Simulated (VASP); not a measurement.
# CdSe2 (P4/mmm) in VASP: density of states with PBE

Aim: the density of states of CdSe2 with PBE.

Program: VASP 6.6.1. These are calculated values, not measurements. Logs are shortened: lines on timing, memory, paths and dates and some standing lists are left out, and cuts for length are marked.

### Step 1. The cell of the first run

It takes space group P4/mmm (No. 123, tetragonal). The conventional cell has a = 3.721 Å, b = 3.721 Å, c = 5.450 Å, α = 90.00°, β = 90.00°, γ = 90.00°. Cd (site symmetry 4/mmm) has 8 Se at 3.01 Å and 4 Cd at 3.72 Å within 4.0 Å. Se (site symmetry 4mm) has 2 Se at 2.52 to 2.93 Å and 4 Cd at 3.01 Å within 3.3 Å.

### Step 2. Density of states, PBE

The input, POSCAR:

```
CdSe2
1.0
    3.7211813419      0.0000000000      0.0000000000
    0.0000000000      3.7211813419      0.0000000000
    0.0000000000      0.0000000000      5.4501879103
Cd Se
1 2
Direct
    0.0000000000      0.0000000000      0.0000000000
    0.5000000000      0.5000000000      0.2689874896
    0.5000000000      0.5000000000      0.7310125104
```

The input, INCAR.step1:

```
  ALGO = Normal
  EDIFF = 1E-6
  ENCUT = 520
  GGA = PE
  ISIF = 2
  ISMEAR = 0
  LASPH = True
  LCHARG = True
  LREAL = False
  LWAVE = False
  NBANDS = 19
  NELM = 100
  PREC = Accurate
  SIGMA = 0.1
```

The input, KPOINTS.step1:

```
k-points
0
Gamma
  12 12 10
```

The input, INCAR.step2:

```
  ALGO = Normal
  EDIFF = 1E-6
  ENCUT = 520
  GGA = PE
  ICHARG = 11
  ISIF = 2
  ISMEAR = -5
  LASPH = True
  LCHARG = False
  LORBIT = 11
  LREAL = False
  LWAVE = False
  NEDOS = 2001
  NELM = 100
  PREC = Accurate
  SIGMA = 0.1
```

The input, KPOINTS.step2:

```
k-points
0
Gamma
  18 18 15
```

Potentials or basis: VASP PAW PBE potentials, release 64 (Cd, Se).

Launch:

```
$ cat potpaw_PBE.64/Cd/POTCAR potpaw_PBE.64/Se/POTCAR > POTCAR
$ cp INCAR.step1 INCAR
$ cp KPOINTS.step1 KPOINTS
$ mpirun -np 1 vasp_std > vasp.out
$ cp INCAR.step2 INCAR
$ cp KPOINTS.step2 KPOINTS
$ mpirun -np 1 vasp_std > vasp.out
```

OUTCAR:

```text
EDIFF = 1E-6
   ENCUT = 520
   GGA = PE
   ICHARG = 11
   ISIF = 2
   ISMEAR = -5
   LASPH = True
   LORBIT = 11
   LREAL = False
   NELM = 100
   PREC = Accurate

 ion  position               nearest neighbor table
   1  0.000  0.000  0.000-   2 3.01   3 3.01   2 3.01   3 3.01   2 3.01   3 3.01   2 3.01   3 3.01

   2  0.500  0.500  0.269-   3 2.52   1 3.01   1 3.01   1 3.01   1 3.01
   3  0.500  0.500  0.731-   2 2.52   1 3.01   1 3.01   1 3.01   1 3.01

  LATTYP: Found a simple tetragonal cell.
 ALAT       =     3.7211813419
 C/A-ratio  =     1.4646391588

  Lattice vectors:

 A1 = (   3.7211813419,   0.0000000000,   0.0000000000)
 A2 = (   0.0000000000,   3.7211813419,   0.0000000000)
 A3 = (   0.0000000000,   0.0000000000,   5.4501879103)

Analysis of symmetry for initial positions (statically):
=====================================================================
 Subroutine PRICEL returns:
 Original cell was already a primitive cell.

 Routine SETGRP: Setting up the symmetry group for a
 simple tetragonal supercell.

 Subroutine GETGRP returns: Found 16 space group operations
 (whereof 16 operations were pure point group operations)
 out of a pool of 16 trial point group operations.

The static configuration has the point symmetry D_4h.

Analysis of symmetry for dynamics (positions and initial velocities):
=====================================================================
 Subroutine PRICEL returns:
 Original cell was already a primitive cell.

 Routine SETGRP: Setting up the symmetry group for a
 simple tetragonal supercell.

 Subroutine GETGRP returns: Found 16 space group operations
 (whereof 16 operations were pure point group operations)
 out of a pool of 16 trial point group operations.

The dynamic configuration has the point symmetry D_4h.

 Subroutine INISYM returns: Found 16 space group operations
 (whereof 16 operations are pure point group operations),
 and found     1 'primitive' translations

----------------------------------------------------------------------------------------

                                     Primitive cell

  volume of cell :      75.4698

  direct lattice vectors                    reciprocal lattice vectors
     3.721181342  0.000000000  0.000000000     0.268731864  0.000000000  0.000000000
     0.000000000  3.721181342  0.000000000     0.000000000  0.268731864  0.000000000
     0.000000000  0.000000000  5.450187910     0.000000000  0.000000000  0.183479912

  length of vectors
     3.721181342  3.721181342  5.450187910     0.268731864  0.268731864  0.183479912

  position of ions in fractional coordinates (direct lattice)
     0.000000000  0.000000000  0.000000000
     0.500000000  0.500000000  0.268987490
     0.500000000  0.500000000  0.731012510

  ion indices of the primitive-cell ions
   primitive index   ion index
                 1           1
                 2           2
                 3           3

----------------------------------------------------------------------------------------

 KPOINTS: k-points

Automatic generation of k-mesh.
 Grid dimensions read from file:
 generate k-points for:   18   18   15

 Generating k-lattice:

  Cartesian coordinates                     Fractional coordinates (reciprocal lattice)
     0.014929548  0.000000000  0.000000000     0.055555556  0.000000000  0.000000000
     0.000000000  0.014929548  0.000000000     0.000000000  0.055555556  0.000000000
     0.000000000  0.000000000  0.012231994     0.000000000  0.000000000  0.066666667

  Length of vectors
     0.014929548  0.014929548  0.012231994

  Shift w.r.t. Gamma in fractional coordinates (k-lattice)
     0.000000000  0.000000000  0.000000000

 TETIRR: Found   7299 inequivalent tetrahedra from    29160

 Subroutine IBZKPT returns following result:
 ===========================================

 Found    440 irreducible k-points:

 Following reciprocal coordinates:
            Coordinates               Weight
  0.000000  0.000000  0.000000      1.000000
  0.055556  0.000000  0.000000      4.000000
  0.111111  0.000000  0.000000      4.000000
  0.166667  0.000000  0.000000      4.000000
  0.222222  0.000000  0.000000      4.000000
  0.277778  0.000000  0.000000      4.000000
[... 16 lines left out ...]
  0.277778  0.111111  0.000000      8.000000
  0.333333  0.111111  0.000000      8.000000
 [... further k-points ...]
   k-points           NKPTS =    440   k-points in BZ     NKDIM =    440   number of bands    NBANDS=     16
   number of dos      NEDOS =   2001   number of ions     NIONS =      3
   total plane-waves  NPLWV =  32928
   dimension x,y,z NGX =    28 NGY =   28 NGZ =   42
   dimension x,y,z NGXF=    56 NGYF=   56 NGZF=   84
   ions per type =               1   2
   NGX,Y,Z   is equivalent  to a cutoff of  12.51, 12.51, 12.81 a.u.
   NGXF,Y,Z  is equivalent  to a cutoff of  25.02, 25.02, 25.62 a.u.
 SYSTEM =  unknown system
   PREC   = accura    normal or accurate (medium, high low for compatibility)
   ISTART =      0    job   : 0-new  1-cont  2-samecut
   ICHARG =     11    charge: 1-file 2-atom 10-const
   ISPIN  =      1    spin polarized calculation?
   LNONCOLLINEAR =      F non collinear calculations
   LSORBIT =      F    spin-orbit coupling
   LASPH  =      T    aspherical Exc in radial PAW
   ENCUT  =  520.0 eV  38.22 Ry    6.18 a.u.   6.92  6.92 10.13*2*pi/ulx,y,z
   NELM   =    100;   NELMIN=  2; NELMDL=  0     # of ELM steps
   EDIFF  = 0.1E-05   stopping-criterion for ELM
   LREAL  =      F    real-space projection
   EDIFFG = 0.1E-04   stopping-criterion for IOM
   NSW    =      0    number of steps for IOM
   IBRION =     -1    ionic relax: 0-MD 1-quasi-New 2-CG
   NFREE  =      0    steps in history (QN), initial steepest desc. (CG)
   ISIF   =      2    stress and relaxation
   ISYM   =      2    0-nonsym 1-usesym 2-fastsym
   POTIM  = 0.5000    time-step for ionic-motion
   TEBEG  =    0.0;   TEEND  =   0.0 temperature during run
   PSTRESS=    0.0 pullay stress
   NELECT =      24.0000    total number of electrons
   NUPDOWN=      -1.0000    fix difference up-down
   EMIN   =  10.00;   EMAX   =-10.00  energy-range for DOS
   EFERMI =   0.00;   METHOD = LEGACY
   ISMEAR =    -5;   SIGMA  =   0.10  broadening in eV -4-tet -1-fermi 0-gaus
   EFERMI_NEDOS =   21; number of points for ismear=-14 and -15
   IALGO  =     38    algorithm
   IMIX   =      4    mixing-type and parameters
     AMIX     =   0.40;   BMIX     =  1.00
     AMIX_MAG =   1.60;   BMIX_MAG =  1.00
  volume/ion in A,a.u.               =      25.16       169.77
  Fermi-wavevector in a.u.,A,eV,Ry     =   1.117431  2.111639 16.988954  1.248653
  Thomas-Fermi vector in A             =   2.254054
   LORBIT       =     11    0 simple, 1 ext, 2 COOP (PROOUT), +10 PAW based schemes
   GGA     = PE    functional components
   LHFCALC =     F    Hartree Fock is set to
   AEXX    =    0.0000 exact exchange contribution
   IVDW    =     0    specifies the selected vdW correction
   LEPSILON=     F    determine dielectric tensor
   LRPA    =     F    only Hartree local field effects (RPA)
 non-spin polarized calculation
 Fermi weights with tetrahedron method with Bloechl corrections
  energy-cutoff  :      520.00
  volume of cell :       75.47
 maximum number of plane-waves:      2060
 NGX is ok and might be reduce to    28

 number of electron      24.0000002 magnetization

 Free energy of the ion-electron system (eV)
  ---------------------------------------------------
  ext. energy  EPLUGINS =         0.00000000
  ---------------------------------------------------
  free energy    TOTEN  =        -7.88954354 eV

  energy without entropy =       -7.88954354  energy(sigma->0) =       -7.88954354

 E-fermi :   2.7016     XC(G=0):  -9.5315

 val. band max:        2.7208999180   @ k =   0.5000   0.0000   0.4667
 cond. band min:       2.6251443632   @ k =   0.0000   0.0000   0.2667
 fundamental gap:     -0.0957555548
 Fermi energy:         2.7015730291

 k-point     1 :       0.0000    0.0000    0.0000
  band No.  band energies     occupation
      1     -11.7823      2.00000
      2      -8.8089      2.00000
      3      -5.9027      2.00000
      4      -5.8919      2.00000
      5      -5.6691      2.00000
      6      -5.6691      2.00000
[... 8 lines left out ...]
     15       7.6924      0.00000
     16       8.4008      0.00000

 k-point     2 :       0.0556    0.0000    0.0000
  band No.  band energies     occupation
      1     -11.7692      2.00000
      2      -8.8035      2.00000
      3      -5.8967      2.00000
      4      -5.8856      2.00000
      5      -5.6676      2.00000
      6      -5.6622      2.00000
[... 8 lines left out ...]
     15       7.8139      0.00000
     16       8.4508      0.00000

 k-point     3 :       0.1111    0.0000    0.0000
  band No.  band energies     occupation
      1     -11.7311      2.00000
      2      -8.7879      2.00000
      3      -5.8890      2.00000
      4      -5.8584      2.00000
      5      -5.6632      2.00000
      6      -5.6575      2.00000
[... 8 lines left out ...]
     15       8.1390      0.00000
     16       8.2372      0.00000

 k-point     4 :       0.1667    0.0000    0.0000
  band No.  band energies     occupation
      1     -11.6712      2.00000
      2      -8.7640      2.00000
      3      -5.8809      2.00000
      4      -5.8135      2.00000
      5      -5.6852      2.00000
      6      -5.6565      2.00000
[... 8 lines left out ...]
     15       7.6866      0.00000
     16       8.5794      0.00000

 k-point     5 :       0.2222    0.0000    0.0000
  band No.  band energies     occupation
      1     -11.5951      2.00000
      2      -8.7349      2.00000
      3      -5.8726      2.00000
      4      -5.7583      2.00000
      5      -5.7185      2.00000
      6      -5.6483      2.00000
[... 8 lines left out ...]
     15       7.1853      0.00000
     16       9.0629      0.00000

 k-point     6 :       0.2778    0.0000    0.0000
  band No.  band energies     occupation
      1     -11.5108      2.00000
      2      -8.7040      2.00000
      3      -5.8656      2.00000
      4      -5.7532      2.00000
      5      -5.7003      2.00000
      6      -5.6396      2.00000
[... 8 lines left out ...]
     15       6.8222      0.00000
     16       9.5804      0.00000
[... 267 lines left out ...]
 k-point    21 :       0.1667    0.1111    0.0000
  band No.  band energies     occupation
      1     -11.6243      2.00000
      2      -8.7351      2.00000
      3      -5.8445      2.00000
      4      -5.8070      2.00000
      5      -5.7061      2.00000
      6      -5.6942      2.00000
[... 8 lines left out ...]
     15       7.9712      0.00000
     16       8.8306      0.00000

 k-point    22 :       0.2222    0.1111    0.0000
  band No.  band energies     occupation
      1     -11.5514      2.00000
      2      -8.7006      2.00000
      3      -5.8355      2.00000
      4      -5.7670      2.00000
      5      -5.7241      2.00000
      6      -5.6922      2.00000
[... 8 lines left out ...]
     15       7.5389      0.00000
     16       9.0596      0.00000

 k-point    23 :       0.2778    0.1111    0.0000
  band No.  band energies     occupation
      1     -11.4708      2.00000
      2      -8.6638      2.00000
      3      -5.8275      2.00000
      4      -5.7799      2.00000
      5      -5.6870      2.00000
      6      -5.6838      2.00000
[... 8 lines left out ...]
     15       7.2446      0.00000
     16       8.8450      0.00000

 k-point    24 :       0.3333    0.1111    0.0000
  band No.  band energies     occupation
      1     -11.3918      2.00000
      2      -8.6292      2.00000
      3      -5.8218      2.00000
      4      -5.8057      2.00000
      5      -5.6718      2.00000
      6      -5.6381      2.00000
[... 8 lines left out ...]
     15       7.1038      0.00000
     16       8.3521      0.00000

 [... further k-points ...]
[... 5 lines left out ...]
  --------------------------------------------------------------------------------------
  -------------------------------------------------------------------------------------
  Total        0.1099864      0.1099864     -0.0558625      0.0000000      0.0000000      0.0000000
  in kB        2.3349445      2.3349445     -1.1859271      0.0000000      0.0000000      0.0000000
  external PRESSURE =       1.1613206 kB  Pullay stress =       0.0000000 kB

 VOLUME and BASIS-vectors are now :
 -----------------------------------------------------------------------------
  energy-cutoff  :      520.00
  volume of cell :       75.47
      direct lattice vectors                 reciprocal lattice vectors
     3.721181342  0.000000000  0.000000000     0.268731864  0.000000000  0.000000000
     0.000000000  3.721181342  0.000000000     0.000000000  0.268731864  0.000000000
     0.000000000  0.000000000  5.450187910     0.000000000  0.000000000  0.183479912

 POSITION                                       TOTAL-FORCE (eV/Angst)
 -----------------------------------------------------------------------------------
      0.00000      0.00000      0.00000         0.000000      0.000000      0.000000
      1.86059      1.86059      1.46603         0.000000     -0.000000     -0.005677
      1.86059      1.86059      3.98416         0.000000      0.000000      0.005677
 -----------------------------------------------------------------------------------
    total drift:                               -0.000000      0.000000     -0.000000

  FREE ENERGIE OF THE ION-ELECTRON SYSTEM (eV)
  ---------------------------------------------------
  free  energy   TOTEN  =        -7.8895435428 eV

  energy  without entropy=       -7.8895435428  energy(sigma->0) =       -7.88954354

 total charge

# of ion       s       p       d       tot
------------------------------------------
    1        0.407   0.204   9.568  10.179
    2        1.504   2.195   0.035   3.734
    3        1.504   2.195   0.035   3.734
--------------------------------------------------
tot          3.415   4.593   9.638  17.647
```

Wall time 2.8 min (1 thread of AMD EPYC 9R45 (Zen 5), shared host); peak memory 0.58 GiB.

Results:

| Quantity | Value |
| --- | --- |
| Valence electrons inside the program's atomic spheres | Cd 10.18; Se 3.73 |

Levels at points of the mesh, in eV from the Fermi level:
| k point | band 10 | band 11 | band 12 | band 13 | band 14 | band 15 |
| --- | --- | --- | --- | --- | --- | --- |
| (0.00, 0.00, 0.00) | -2.11 | 0.05 | 0.56 | 0.56 | 3.71 | 4.99 |
| (0.50, 0.00, 0.00) | -2.49 | -1.18 | 0.62 | 1.48 | 3.91 | 4.22 |
| (0.50, 0.50, 0.00) | -4.56 | -1.10 | -1.10 | -0.97 | 3.49 | 3.49 |

Caveat: tetrahedron occupations give inexact forces and stress in metals.
